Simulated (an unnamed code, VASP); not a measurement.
## ZrS: VASP beside the unnamed code

The input INCAR:

```
SYSTEM = ZrS
ALGO = Normal
EDIFF = 1E-7
ENCUT = 520
GGA = PS
ISIF = 2
ISMEAR = 0
LASPH = .TRUE.
LCHARG = .FALSE.
LREAL = .FALSE.
LWAVE = .FALSE.
NBANDS = 16
NELM = 100
PREC = Accurate
SIGMA = 0.15
```

Contents of KPOINTS:

```
k-points
0
G
  20 20 20
  0 0 0
```

Contents of POSCAR:

```
ZrS
1.0
    0.0000000000      2.5443292198      2.5055830895
    2.5443292198      0.0000000000      2.5055830895
    2.5443292198      2.5443292198      0.0000000000
Zr S
1 1
Direct
    0.0000000000      0.0000000000      0.0000000000
    0.5000000000      0.5000000000      0.5000000000
```

Input for the unnamed code:

```yaml
crystal:
  lattice:
    - [0.0, 2.5443292198, 2.5055830895]
    - [2.5443292198, 0.0, 2.5055830895]
    - [2.5443292198, 2.5443292198, 0.0]
  atoms:
    - { symbol: Zr, position: [0.0, 0.0, 0.0] }
    - { symbol: S, position: [0.5, 0.5, 0.5] }
basis:
  ecutwfc: 420
kpoints:
  mp_grid: { grid: [20, 20, 20] }
hamiltonian:
  xc: pbesol
scf:
  occupations: { method: gaussian, width: 0.15 }
output:
  forces: true
  stress: true
  eigenvalues: true
```

Change from the starting cell: strain -0.015 along x and y, -0.030 along z, atoms carried along.

Alike in both runs: task single point; functional PBEsol; k mesh 20 × 20 × 20; occupations gaussian, width 0.15 eV; no spin polarisation.

|  | VASP | unnamed code |
| --- | --- | --- |
| version | VASP 6.6.1 | unnamed code |
| potentials or method | VASP PAW PBE potentials, release 64 (Zr_sv, S) | scalar-relativistic, plane waves, PAW |
| plane-wave cutoff (eV) | 520 | 420 |
| valence electrons in the cell | 18 | 18 |

VASP gave:

- gap on the k mesh at the Fermi level (eV): none
- pressure (GPa): 10.6
- traceless stress, the component that is largest in VASP (GPa): 4.40

Q: What did the unnamed code give for the same quantities?

A: gap on the k mesh at the Fermi level (eV): none; pressure (GPa): 10.4; traceless stress, the component that is largest in VASP (GPa): 4.38.

VASP's potentials were made for PBE, not for PBEsol. A gap of «none» marks a metal or a gap that the smearing closes.

Cost of the runs:

|  | VASP | unnamed code |
| --- | --- | --- |
| wall time | not given | 9.4 s |
| run on | 1 core | 2 threads |
| processor | Intel Xeon Platinum 8259CL (Skylake/Cascade Lake) | Intel Xeon at 2.7 GHz |
| launch command | `mpirun -np 1 vasp_std > vasp.out` | `dft run input.yaml --threads 2 --pin off --max-ram 5120MiB --backend cpu --events-out ev --progress --plain --runs-dir out` |

Each time is that of a single run on a shared host, so it is rough. A time includes anything else that the run computed. The unnamed code was a development build.
